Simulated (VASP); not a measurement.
Here is a VASP 6.6.1 calculation.

INCAR

```
PREC = Accurate ; ENCUT = 520
EDIFF = 1E-7 ; ISMEAR = 0
SIGMA = 0.15 ; LREAL = False
LASPH = True ; NELM = 100
ALGO = Fast ; ISIF = 2
LWAVE = False ; LCHARG = False
GGA = PS ; NBANDS = 21
```

The input KPOINTS:

```
regular mesh
0
Gamma
  24 24 12
```

The input POSCAR:

```
Ru
1.0
    2.7057993342      0.0000000000      0.0000000000
   -1.3528996671      2.3432909610      0.0000000000
    0.0000000000      0.0000000000      4.2819000000
Ru
2
Direct
    0.3760083582      0.7520167164      0.2500000000
    0.6666666667      0.3333333333      0.7500000000
```

Potentials or basis: VASP PAW PBE potentials, release 64 (Ru_pv).

The run is started by

```sh
$ cat potpaw_PBE.64/Ru_pv/POTCAR > POTCAR
$ mpirun -np 1 vasp_std > vasp.out
```

What does it give for the largest force?

1.296 eV/Å.

What does it give for the pressure?

-4.3 GPa.

Predict the band gap on the k mesh.

zero (bands 14 and 15 overlap by 3.01 eV).

Stress tensor (GPa, compression positive):
```
-7.97  0.00  0.00
 0.00 -2.03  0.00
 0.00  0.00 -2.89
```

Caveat: the cell differs from its parent crystal (atom 1 (Ru) moved by (+0.200, +0.000) A along y and z); the stress differs along the axes, from -8 to -2 GPa; the PAW data sets were made with another functional, which shifts forces and pressure a little.

Run time: the PBEsol single point behind this (2 atoms in its input) took 3.9 min of wall time on one MPI rank of AMD EPYC 9R45 (Zen 5). The host was shared, so the time is rough.
